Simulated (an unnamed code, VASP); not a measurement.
**Two plane-wave programs on Sb**

```
Sb
1.0
     4.06868    0.00000    0.00000
    -2.03434    3.52358    0.00000
     0.00000    0.00000   20.80003
Sb
4
Direct
  0.33333 0.66667 0.29567
  0.66667 0.33333 0.21635
  0.77778 0.77778 0.56010
  0.44444 0.11111 0.48077
```

Alike in both runs: task single point; functional PBE; dispersion D3(BJ); k mesh 9 × 9 × 1; occupations gaussian, width 0.05 eV; no spin polarisation.

|  | VASP | unnamed code |
| --- | --- | --- |
| version | VASP 6.6.1 | unnamed code |
| potentials or method | VASP PAW PBE potentials, release 64 (Sb_d_GW) | scalar-relativistic, plane waves, PAW |
| plane-wave cutoff (eV) | 400 | 420 |
| valence electrons in the cell | 60 | 60 |

```csv
,VASP,unnamed code,unnamed code less VASP
gap on the k mesh at the Fermi level (eV),0.87,0.87,-0.002
least direct gap on the mesh (eV),1.49,1.49,-0.001
rms of the force components (eV/Å),0.041,0.042,+0.0018
```

Atom by atom the forces differ by 0.003 eV/Å (rms over components).

Neither program's run includes spin-orbit coupling.

Run times:

- unnamed code: 19 s of wall time on 1 thread of an Intel Xeon Platinum 8559C (Emerald Rapids), started by `dft run input.yaml --threads 1 --pin off --max-ram 3072MiB --backend cpu --events-out ev --progress --plain --runs-dir out`.

Each time is that of a single run on a host shared with other jobs, which can slow it. A run may also have computed things that aren't shown. The unnamed code was a development build. These times show the scale of the cost.
